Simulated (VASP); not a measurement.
# Ti2SeS (P1) in VASP: relaxation of cell and atoms with PBE

Aim: the relaxation of cell and atoms of Ti2SeS with PBE.

Everything below comes from runs of VASP 6.6.1. Logs are shortened: lines on timing, memory, paths and dates and some standing lists are left out, and cuts for length are marked.

**1. The cell of the first run**

The typed cell holds 8 atoms: a = 3.622 Å, b = 3.525 Å, c = 11.566 Å, α = 90.50°, β = 89.58°, γ = 118.49°.

**2. Relaxation of cell and atoms, PBE**

Contents of INCAR:

```
PREC = Accurate
ENCUT = 600
EDIFF = 1E-7
ISMEAR = 0
SIGMA = 0.2
LREAL = F
LASPH = T
NELM = 80
ALGO = Normal
ISIF = 3
LWAVE = F
LCHARG = F
GGA = PE
IBRION = 2
NSW = 80
EDIFFG = -0.025
```

Contents of KPOINTS:

```
Automatic mesh
0
Gamma
  6 6 2
```

Contents of POSCAR:

```
Ti2SeS
1.0
    3.6212484592      0.0753167041      0.0132385932
   -1.7453980505      3.0619391467     -0.0155828304
    0.0431696019     -0.0337508596     11.5656196366
Ti Se S
4 2 2
Direct
    0.6721179444      0.3262637657      0.8971560467
    0.3360482252      0.6767407264      0.0965286975
    0.6657079839      0.3349604107      0.6058186107
    0.3092497150      0.6788932121      0.4026942110
    0.3386641883      0.6559248531      0.7489114712
    0.6570829750      0.3298820727      0.2378813935
    0.0194502596     -0.0021451773      0.0068277119
    0.0016787086     -0.0005198634      0.5041818574
```

Potentials or basis: VASP PAW PBE potentials, release 64 (Ti_sv, Se, S).

The run is started by

```console
$ cat potpaw_PBE.64/Ti_sv/POTCAR potpaw_PBE.64/Se/POTCAR potpaw_PBE.64/S/POTCAR > POTCAR
$ mpirun -np 1 vasp_std > vasp.out
```

OUTCAR:

```text
PREC = Accurate
   ENCUT = 600
   EDIFF = 1E-7
   ISMEAR = 0
   LREAL = F
   LASPH = T
   NELM = 80
   ISIF = 3
   GGA = PE
   IBRION = 2
   NSW = 80
   EDIFFG = -0.025

 ion  position               nearest neighbor table
   1  0.672  0.326  0.897-   7 2.43   7 2.43   7 2.44   5 2.67   5 2.69   5 2.72
   2  0.336  0.677  0.097-   7 2.22   7 2.34   7 2.41   6 2.59   6 2.63   6 2.71
   3  0.666  0.335  0.606-   8 2.36   8 2.38   8 2.42   5 2.58   5 2.68   5 2.71
   4  0.309  0.679  0.403-   8 2.25   8 2.42   8 2.50   6 2.79   6 2.82   6 2.85
   5  0.339  0.656  0.749-   3 2.58   1 2.67   3 2.68   1 2.69   3 2.71   1 2.72
   6  0.657  0.330  0.238-   2 2.59   2 2.63   2 2.71   4 2.79   4 2.82   4 2.85
   7  0.019  0.998  0.007-   2 2.22   2 2.34   2 2.41   1 2.43   1 2.43   1 2.44
   8  0.002  0.999  0.504-   4 2.25   3 2.36   3 2.38   4 2.42   3 2.42   4 2.50

  LATTYP: Found a triclinic cell.
 ALAT       =     3.5245040101
 B/A-ratio  =     1.0371095524
 C/A-ratio  =     3.2815254049
 COS(alpha) =     0.0012304291
 COS(beta)  =     0.0088048386
 COS(gamma) =     0.4914976506

  Lattice vectors:

 A1 = (  -1.7453980505,   3.0619391467,  -0.0155828304)
 A2 = (   1.8758504087,   3.1372558508,  -0.0023442372)
 A3 = (  -0.0431696019,   0.0337508596, -11.5656196366)

Analysis of symmetry for initial positions (statically):
=====================================================================
 Subroutine PRICEL returns:
 Original cell was already a primitive cell.

 Routine SETGRP: Setting up the symmetry group for a
 triclinic supercell.

 Subroutine GETGRP returns: Found  1 space group operations
 (whereof  1 operations were pure point group operations)
 out of a pool of  2 trial point group operations.

The static configuration has the point symmetry C_1 .

Analysis of symmetry for dynamics (positions and initial velocities):
=====================================================================
 Subroutine PRICEL returns:
 Original cell was already a primitive cell.

 Routine SETGRP: Setting up the symmetry group for a
 triclinic supercell.

 Subroutine GETGRP returns: Found  1 space group operations
 (whereof  1 operations were pure point group operations)
 out of a pool of  2 trial point group operations.

The dynamic configuration has the point symmetry C_1 .

 Subroutine INISYM returns: Found  1 space group operations
 (whereof  1 operations are pure point group operations),
 and found     1 'primitive' translations

----------------------------------------------------------------------------------------

                                     Primitive cell

  volume of cell :     129.7575

  direct lattice vectors                    reciprocal lattice vectors
     3.621248459  0.075316704  0.013238593     0.272914362  0.155566578 -0.000564699
    -1.745398050  3.061939147 -0.015582830    -0.006716613  0.322766671  0.000966970
     0.043169602 -0.033750860 11.565619637    -0.000321441  0.000256807  0.086465107

  length of vectors
     3.622055807  3.524504010 11.565749449     0.314139345  0.322837996  0.086466086

  position of ions in fractional coordinates (direct lattice)
     0.672117944  0.326263766  0.897156047
     0.336048225  0.676740726  0.096528697
     0.665707984  0.334960411  0.605818611
     0.309249715  0.678893212  0.402694211
     0.338664188  0.655924853  0.748911471
     0.657082975  0.329882073  0.237881393
     0.019450260  0.997854823  0.006827712
     0.001678709  0.999480137  0.504181857

  ion indices of the primitive-cell ions
   primitive index   ion index
                 1           1
                 2           2
                 3           3
                 4           4
                 5           5
                 6           6
                 7           7
                 8           8

----------------------------------------------------------------------------------------

 KPOINTS: Automatic mesh

Automatic generation of k-mesh.
 Grid dimensions read from file:
 generate k-points for:    6    6    2

 Generating k-lattice:

  Cartesian coordinates                     Fractional coordinates (reciprocal lattice)
     0.045485727  0.025927763 -0.000094117     0.166666667  0.000000000 -0.000000000
    -0.001119435  0.053794445  0.000161162     0.000000000  0.166666667  0.000000000
    -0.000160721  0.000128404  0.043232554     0.000000000  0.000000000  0.500000000

  Length of vectors
     0.052356558  0.053806333  0.043233043

  Shift w.r.t. Gamma in fractional coordinates (k-lattice)
     0.000000000  0.000000000  0.000000000

 Subroutine IBZKPT returns following result:
 ===========================================

 Found     40 irreducible k-points:

 Following reciprocal coordinates:
            Coordinates               Weight
  0.000000  0.000000  0.000000      1.000000
  0.166667  0.000000  0.000000      2.000000
  0.333333  0.000000  0.000000      2.000000
  0.500000  0.000000  0.000000      1.000000
 -0.000000  0.166667 -0.000000      2.000000
  0.166667  0.166667  0.000000      2.000000
[... 16 lines left out ...]
  0.333333 -0.000000  0.500000      2.000000
  0.500000  0.000000  0.500000      1.000000
 [... further k-points ...]
   k-points           NKPTS =     40   k-points in BZ     NKDIM =     40   number of bands    NBANDS=     43
   number of dos      NEDOS =    301   number of ions     NIONS =      8
   total plane-waves  NPLWV =  80640
   dimension x,y,z NGX =    30 NGY =   28 NGZ =   96
   dimension x,y,z NGXF=    60 NGYF=   56 NGZF=  192
   ions per type =               4   2   2
   NGX,Y,Z   is equivalent  to a cutoff of  13.77, 13.21, 13.80 a.u.
   NGXF,Y,Z  is equivalent  to a cutoff of  27.54, 26.41, 27.60 a.u.
 SYSTEM =  unknown system
   PREC   = accura    normal or accurate (medium, high low for compatibility)
   ISTART =      0    job   : 0-new  1-cont  2-samecut
   ICHARG =      2    charge: 1-file 2-atom 10-const
   ISPIN  =      1    spin polarized calculation?
   LNONCOLLINEAR =      F non collinear calculations
   LSORBIT =      F    spin-orbit coupling
   LASPH  =      T    aspherical Exc in radial PAW
   ENCUT  =  600.0 eV  44.10 Ry    6.64 a.u.   7.23  7.04 23.10*2*pi/ulx,y,z
   NELM   =     80;   NELMIN=  2; NELMDL= -5     # of ELM steps
   EDIFF  = 0.1E-06   stopping-criterion for ELM
   LREAL  =      F    real-space projection
   EDIFFG = -.3E-01   stopping-criterion for IOM
   NSW    =     80    number of steps for IOM
   IBRION =      2    ionic relax: 0-MD 1-quasi-New 2-CG
   NFREE  =      1    steps in history (QN), initial steepest desc. (CG)
   ISIF   =      3    stress and relaxation
   ISYM   =      2    0-nonsym 1-usesym 2-fastsym
   POTIM  = 0.5000    time-step for ionic-motion
   TEBEG  =    0.0;   TEEND  =   0.0 temperature during run
   PSTRESS=    0.0 pullay stress
   NELECT =      72.0000    total number of electrons
   NUPDOWN=      -1.0000    fix difference up-down
   EMIN   =  10.00;   EMAX   =-10.00  energy-range for DOS
   EFERMI =   0.00;   METHOD = LEGACY
   ISMEAR =     0;   SIGMA  =   0.20  broadening in eV -4-tet -1-fermi 0-gaus
   EFERMI_NEDOS =   21; number of points for ismear=-14 and -15
   IALGO  =     38    algorithm
   IMIX   =      4    mixing-type and parameters
     AMIX     =   0.40;   BMIX     =  1.00
     AMIX_MAG =   1.60;   BMIX_MAG =  1.00
  volume/ion in A,a.u.               =      16.22       109.46
  Fermi-wavevector in a.u.,A,eV,Ry     =   1.345266  2.542184 24.623011  1.809740
  Thomas-Fermi vector in A             =   2.473193
   LORBIT       =      0    0 simple, 1 ext, 2 COOP (PROOUT), +10 PAW based schemes
   GGA     = PE    functional components
   LHFCALC =     F    Hartree Fock is set to
   AEXX    =    0.0000 exact exchange contribution
   IVDW    =     0    specifies the selected vdW correction
   LEPSILON=     F    determine dielectric tensor
   LRPA    =     F    only Hartree local field effects (RPA)
 conjugate gradient relaxation of ions
 non-spin polarized calculation
 Gauss-broadening in eV      SIGMA  =   0.20
  energy-cutoff  :      600.00
  volume of cell :      129.76
 maximum number of plane-waves:      4358
 NGX is ok and might be reduce to    30
   NGX = 15   NGY = 15   NGZ = 47

--------------------------------------- Ionic step        1  -------------------------------------------

 number of electron      71.9999994 magnetization

 Free energy of the ion-electron system (eV)
  ---------------------------------------------------
  ext. energy  EPLUGINS =         0.00000000
  ---------------------------------------------------
  free energy    TOTEN  =       -55.86895361 eV

  energy without entropy =      -55.74869340  energy(sigma->0) =      -55.80882351

------------------------ aborting loop because EDIFF is reached ----------------------------------------

  FORCE on cell =-STRESS in cart. coord.  units (eV):
  Direction    XX          YY          ZZ          XY          YZ          ZX
  --------------------------------------------------------------------------------------
  -------------------------------------------------------------------------------------
  Total        2.9753597      2.8930217      3.5700854     -3.4031495      0.6878208     -0.7589708
  in kB       36.7381627     35.7214968     44.0815209    -42.0202848      8.4928465     -9.3713684
  external PRESSURE =      38.8470601 kB  Pullay stress =       0.0000000 kB
[... 107 lines left out ...]
  FREE ENERGIE OF THE ION-ELECTRON SYSTEM (eV)
  ---------------------------------------------------
  free  energy   TOTEN  =       -56.1887585654 eV

  energy  without entropy=      -56.0584840204  energy(sigma->0) =      -56.12362129

[... ionic steps 4 to 13 ...]

--------------------------------------- Ionic step       14  -------------------------------------------

 number of electron      72.0000003 magnetization

------------------------ aborting loop because EDIFF is reached ----------------------------------------

  FORCE on cell =-STRESS in cart. coord.  units (eV):
  Direction    XX          YY          ZZ          XY          YZ          ZX
  --------------------------------------------------------------------------------------
  -------------------------------------------------------------------------------------
  Total       -0.0089323      0.0334524      0.0222309      0.0581776      0.0045720      0.0050248
  in kB       -0.1082686      0.4054765      0.2694602      0.7051712      0.0554166      0.0609055
  external PRESSURE =       0.1888894 kB  Pullay stress =       0.0000000 kB
[... 69 lines left out ...]
  energy  without entropy=      -56.1698364426  energy(sigma->0) =      -56.23213158

--------------------------------------- Ionic step       16  -------------------------------------------

 number of electron      72.0000001 magnetization

 Free energy of the ion-electron system (eV)
  ---------------------------------------------------
  ext. energy  EPLUGINS =         0.00000000
  ---------------------------------------------------
  free energy    TOTEN  =       -56.29472380 eV

  energy without entropy =      -56.17028867  energy(sigma->0) =      -56.23250624

 E-fermi :   9.2569     XC(G=0): -11.3057

 val. band max:        9.2475837099   @ k =   0.1667   0.3333   0.0000
 cond. band min:       9.3165229258   @ k =  -0.3333   0.3333   0.5000
 fundamental gap:      0.0689392159
 Fermi energy:         9.2569351837

 k-point     1 :       0.0000    0.0000    0.0000
  band No.  band energies     occupation
      1     -48.3827      2.00000
      2     -48.3804      2.00000
      3     -48.3567      2.00000
      4     -48.3543      2.00000
      5     -24.8005      2.00000
      6     -24.7647      2.00000
[... 1093 lines left out ...]
     42      10.2161      0.00000
     43      10.4324      0.00000

 [... further k-points ...]

------------------------ aborting loop because EDIFF is reached ----------------------------------------

  FORCE on cell =-STRESS in cart. coord.  units (eV):
  Direction    XX          YY          ZZ          XY          YZ          ZX
  --------------------------------------------------------------------------------------
  -------------------------------------------------------------------------------------
  Total        0.0182535      0.0083886      0.0414019     -0.0053031      0.0044774     -0.0140716
  in kB        0.2212697      0.1016867      0.5018763     -0.0642847      0.0542759     -0.1705769
  external PRESSURE =       0.2749443 kB  Pullay stress =       0.0000000 kB
[... 23 lines left out ...]
  FREE ENERGIE OF THE ION-ELECTRON SYSTEM (eV)
  ---------------------------------------------------
  free  energy   TOTEN  =       -56.2947237993 eV

  energy  without entropy=      -56.1702886726  energy(sigma->0) =      -56.23250624

 reached required accuracy - stopping structural energy minimisation
```

It took 49 min on 1 thread of AMD EPYC 9R45 (Zen 5), shared host; peak memory 0.41 GiB.

What came out:

```yaml
Free_energy: -56.2947 eV
Relaxed_volume: 16.52 Å³/atom
Relaxed_cell: a = 3.607 Å, b = 3.607 Å, c = 11.731 Å, α = 90.01°, β = 89.99°, γ = 119.98°
Space_group_after_relaxing_to_0.1_Å: P6_3/mmc (No. 194)
Energy_gained_by_relaxing: 53.2 meV/atom
Ionic_steps: 16
Pressure_after_relaxing: 0.0 GPa
Largest_force_after_relaxing: 0.018 eV/Å
Band_gap_on_the_k_mesh: zero (bands 36 and 37 overlap by 1.20 eV)
```

Forces on the atoms (eV/Å):
```
Ti  -0.006  0.004 -0.016
Ti  -0.009 -0.002 -0.012
Ti   0.012 -0.003  0.012
Ti   0.011 -0.005 -0.002
Se   0.003  0.000 -0.002
Se  -0.001  0.009  0.001
S   -0.010 -0.001  0.005
S    0.000 -0.003  0.013
```

Step by step:
```
step  energy change (eV)  largest force (eV/Å)  pressure (GPa)  volume (Å³)
   1              0.0000                1.9683            3.88       129.76
   2             -0.3055                0.5710           -3.90       137.22
   3             -0.3198                0.7038           -2.71       135.76
   4             -0.3990                0.3468            0.56       131.74
   5             -0.3990                0.3386            0.63       131.66
   6             -0.4139                0.1278            0.09       132.18
   7             -0.4155                0.1951           -0.14       132.42
   8             -0.4201                0.1306           -0.01       132.24
   9             -0.4224                0.1094            0.20       131.98
  10             -0.4239                0.0691           -0.20       132.42
  11             -0.4239                0.0703           -0.23       132.45
  12             -0.4248                0.0543            0.09       132.09
  13             -0.4248                0.0545            0.10       132.09
  14             -0.4253                0.0349            0.02       132.18
  15             -0.4255                0.0426           -0.05       132.26
  16             -0.4258                0.0177            0.03       132.17
```

Final structure:
```xyz
8
Lattice="3.6066 0.0001 0.0003 -1.8023 3.1240 -0.0003 0.0017 -0.0006 11.7309" Properties=species:S:1:pos:R:3 pbc="T T T"
Ti    1.8102    1.0397   10.5464
Ti    0.0069    2.0816    1.1899
Ti    1.7983    1.0428    7.0506
Ti   -0.0039    2.0836    4.6769
Se    0.0009    2.0826    8.7979
Se    1.8047    1.0395    2.9325
S    -1.7966    3.1230    0.0005
S     3.6022    0.0012    5.8632
```

Levels at points of the mesh, in eV from the Fermi level:
| k point | band 32 | band 33 | band 34 | band 35 | band 36 | band 37 | band 38 | band 39 | band 40 | band 41 |
| --- | --- | --- | --- | --- | --- | --- | --- | --- | --- | --- |
| (0.00, 0.00, 0.00) | -1.79 | -1.15 | -1.15 | -1.00 | -0.99 | -0.74 | -0.32 | -0.32 | 0.08 | 0.26 |
| (0.50, 0.00, 0.00) | -3.33 | -2.57 | -1.89 | 0.27 | 0.42 | 0.60 | 0.62 | 0.78 | 0.87 | 0.95 |
| (0.00, 0.50, 0.00) | -3.32 | -2.57 | -1.89 | 0.27 | 0.42 | 0.60 | 0.62 | 0.78 | 0.87 | 0.95 |
| (0.50, 0.50, 0.00) | -3.33 | -2.57 | -1.89 | 0.27 | 0.42 | 0.60 | 0.62 | 0.78 | 0.87 | 0.95 |
| (0.00, 0.00, 0.50) | -2.39 | -1.06 | -1.06 | -1.06 | -1.06 | -0.39 | -0.38 | 0.51 | 0.51 | 0.52 |
| (0.50, 0.00, 0.50) | -3.39 | -2.23 | -2.23 | 0.46 | 0.46 | 0.70 | 0.70 | 0.72 | 0.72 | 0.95 |
| (0.00, 0.50, 0.50) | -3.39 | -2.23 | -2.23 | 0.46 | 0.46 | 0.70 | 0.70 | 0.72 | 0.73 | 0.96 |
| (0.50, 0.50, 0.50) | -3.40 | -2.23 | -2.23 | 0.46 | 0.46 | 0.70 | 0.70 | 0.72 | 0.72 | 0.96 |
